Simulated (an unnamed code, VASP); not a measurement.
## Zr2Si: VASP beside the unnamed code

INCAR

```
SYSTEM = Zr2Si
PREC = Accurate
ENCUT = 600
EDIFF = 1E-6
ISMEAR = 0
SIGMA = 0.1
LREAL = .FALSE.
LASPH = .TRUE.
NELM = 80
ALGO = Fast
ISIF = 3
LWAVE = .FALSE.
LCHARG = .FALSE.
GGA = PE
IBRION = 2
NSW = 100
EDIFFG = -0.01
```

The input KPOINTS:

```
regular mesh
0
G
  12 12 12
  0 0 0
```

Contents of POSCAR:

```
Zr2Si
1.0
    0.0000000000      3.1885796785      3.1885796785
    3.1885796785      0.0000000000      3.1885796785
    3.1885796785      3.1885796785      0.0000000000
Zr Si
2 1
Direct
    0.7500000000      0.7500000000      0.7500000000
    0.2500000000      0.2500000000      0.2500000000
    0.0000000000      0.0000000000      0.0000000000
```

Input for the unnamed code:

```yaml
crystal:
  lattice:
    - [0.0, 3.1885796785, 3.1885796785]
    - [3.1885796785, 0.0, 3.1885796785]
    - [3.1885796785, 3.1885796785, 0.0]
  atoms:
    - { symbol: Zr, position: [0.75, 0.75, 0.75] }
    - { symbol: Zr, position: [0.25, 0.25, 0.25] }
    - { symbol: Si, position: [0.0, 0.0, 0.0] }
basis:
  ecutwfc: 420
kpoints:
  mp_grid: { grid: [12, 12, 12] }
hamiltonian:
  xc: pbe
scf:
  occupations: { method: gaussian, width: 0.1 }
output:
  forces: true
  stress: true
  eigenvalues: true
relax:
  adjacent_minimum: "off"
  f_tol: 0.01
  max_steps: 80
  cell: { stress_tol: 0.05 }
```

Alike in both runs: task relaxation of cell and atoms; functional PBE; k mesh 12 × 12 × 12; occupations gaussian, width 0.1 eV; no spin polarisation.

|  | VASP | unnamed code |
| --- | --- | --- |
| version | VASP 6.6.1 | unnamed code |
| potentials or method | VASP PAW PBE potentials, release 64 (Zr_sv, Si), cutoff 600 eV | scalar-relativistic, plane waves, PAW |
| valence electrons in the cell | 28 | 28 |

|  | VASP | unnamed code | unnamed code less VASP |
| --- | --- | --- | --- |
| gap on the k mesh at the Fermi level, each at its own relaxed structure (eV) | none | none | - |
| relaxed volume (Å³/atom) | 21.61 | 21.61 | 0.000 |
| relaxed cell length with the largest relative difference (Å) | 4.509 | 4.509 | 0.0000 |

A gap of «none» marks a metal or a gap that the smearing closes.

Noted on VASP's run: the relaxation stopped at its first step, so nothing moved.

Run times:

|  | VASP | unnamed code |
| --- | --- | --- |
| wall time | not given | 6.6 s |
| run on | 1 core | 1 thread |
| processor | Intel Xeon 6975P-C (Granite Rapids) | Intel Xeon Platinum 8488C (Sapphire Rapids) |
| launch command | `mpirun -np 1 vasp_std > vasp.out` | `dft run input.yaml --threads 1 --pin off --max-ram 2560MiB --backend cpu --events-out ev --progress --plain --runs-dir out` |

Each run was timed once on a host shared with other jobs, which can slow it. The unnamed code's time covers its whole relaxation, of 2 steps. The unnamed code was a development build. These times show the scale of the cost.
